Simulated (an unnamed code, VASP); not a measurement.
## One calculation of SnSe2, two programs

```xyz
3
Lattice="3.7869 0.0000 0.0000 -1.8934 3.2795 0.0000 0.0000 0.0000 6.1648" Properties=species:S:1:pos:R:3 pbc="T T T"
Sn    0.0000    0.0000    0.0000
Se    0.0000    2.1864    1.5854
Se    1.8934    1.0932    4.5794
```

Change from the starting cell: hydrostatic strain -1.0%.

Alike in both runs: task single point; functional PBE; k mesh 12 × 12 × 4; occupations fermi-dirac, width 0.02 eV; no spin polarisation.

|  | VASP | unnamed code |
| --- | --- | --- |
| version | VASP 6.6.1 | unnamed code |
| potentials or method | VASP PAW PBE potentials, release 64 (Sn_d, Se) | plane waves, PAW |
| plane-wave cutoff (eV) | 520 | 420 |
| valence electrons in the cell | 26 | 46 |

The unnamed code gave:

```
pressure (GPa)                                                : 4.2
traceless stress, the component that is largest in VASP (GPa) : -0.51
rms of the force components (eV/Å)                            : 0.129
```

Problem. What did VASP give for the same quantities?

Solution. Pressure (GPa): 4.3; traceless stress, the component that is largest in VASP (GPa): -0.50; rms of the force components (eV/Å): 0.136.

Atom by atom the forces differ by 0.007 eV/Å (rms over components). With one functional, cell and mesh, what is left measures potentials, basis and numerics. VASP's potentials hold 26 valence electrons a cell and the unnamed code's 46, so a difference there can come from the potentials and not from the codes.

How long it took:

- unnamed code: 4.5 s of wall time on 2 threads of an Arm Neoverse V1, started by `dft run input.yaml --threads 2 --pin off --max-ram 2211MiB --backend cpu --events-out ev --progress --plain --runs-dir out`.

Each run was timed once on a host shared with other jobs, which can slow it. A run may also have computed things that aren't shown. The unnamed code was a development build. These times show the scale of the cost.
